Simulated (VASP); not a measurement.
Set up this calculation in VASP 6.6.1, as the native input.

| Property | Result |
| --- | --- |
| Task | relaxation of cell and atoms |
| Functional | PBE |
| Potentials or basis | VASP PAW PBE potentials, release 64 (Y_sv, Hf_pv, Ge_d) |
| Cutoff | 600 eV |
| k mesh | 3 × 3 × 6 |
| Occupations | gaussian, width 0.1 eV |
| Spin | no spin polarisation |
| Dipole correction | no |
| Further INCAR settings | ALGO = Normal; EDIFF = 1e-07; IBRION = 2; EDIFFG = -0.04; NSW = 90; ISIF = 3 |

The structure of YHf2Ge3 lies in POSCAR:

```
YHf2Ge3
1.0
    6.2624405900      0.0000000000      0.0000000000
   -3.1312202900      5.4234326400      0.0000000000
    0.0000000000      0.0000000000      3.4303815100
Y Hf Ge
1 2 3
Direct
    0.0000000000      0.0000000000      0.0000000000
    0.3333333300      0.6666666700      0.0000000000
    0.6666666700      0.3333333300      0.0000000000
    0.5000000000      0.0000000000      0.5000000000
    0.5000000000      0.5000000000      0.5000000000
    0.0000000000      0.5000000000      0.5000000000
```

The cell was generated, and may not be a known phase.

One way to write it, as run:

INCAR

```
SYSTEM = YHf2Ge3
ALGO     = Normal         ! electronic algorithm
EDIFF    = 1E-7           ! SCF threshold, eV
EDIFFG   = -0.04          ! ionic threshold
ENCUT    = 600            ! plane-wave cutoff, eV
GGA      = PE             ! functional
IBRION   = 2              ! ionic algorithm
ISIF     = 3              ! what is computed and relaxed
ISMEAR   = 0              ! smearing method
LASPH    = .TRUE.         ! aspherical terms in the spheres
LCHARG   = .FALSE.        ! write CHGCAR
LREAL    = .FALSE.        ! projectors in reciprocal space
LWAVE    = .FALSE.        ! write WAVECAR
NELM     = 100            ! most SCF steps
NSW      = 90             ! ionic steps
PREC     = Accurate       ! precision mode
SIGMA    = 0.1            ! smearing width, eV
```

KPOINTS

```
k-points
0
G
  3 3 6
  0 0 0
```

Potentials or basis: VASP PAW PBE potentials, release 64 (Y_sv, Hf_pv, Ge_d).

The run is started by

```console
$ cat potpaw_PBE.64/Y_sv/POTCAR potpaw_PBE.64/Hf_pv/POTCAR potpaw_PBE.64/Ge_d/POTCAR > POTCAR
$ mpirun -np 1 vasp_std > vasp.out
```

Results of the run:

```
Relaxed volume                        : 21.21 Å³/atom
Relaxed cell                          : a = 5.724 Å, b = 5.724 Å, c = 4.484 Å, α = 90.00°, β = 90.00°, γ = 120.00°
Space group after relaxing (to 0.1 Å) : P6/mmm (No. 191)
Energy gained by relaxing             : 429.2 meV/atom
Ionic steps                           : 15
Pressure after relaxing               : 0.0 GPa
Band gap on the k mesh                : zero (an odd number of electrons rules out a gap without spin polarisation)
```

Caveat: the k points lie up to 0.42 Å⁻¹ apart in the final cell, too coarse for converged energies and pressures of a metal; a cell axis changed by over 15 % at a fixed basis, so the end point is rough; spin-orbit coupling is left out, which moves the levels of the heavy elements; an odd number of electrons without spin polarisation forces a metal; a magnetic or distorted state may lie lower.

Run time: 32 min on 1 thread of Intel Xeon 8259CL, with other jobs on the host, peak memory 0.32 GiB.
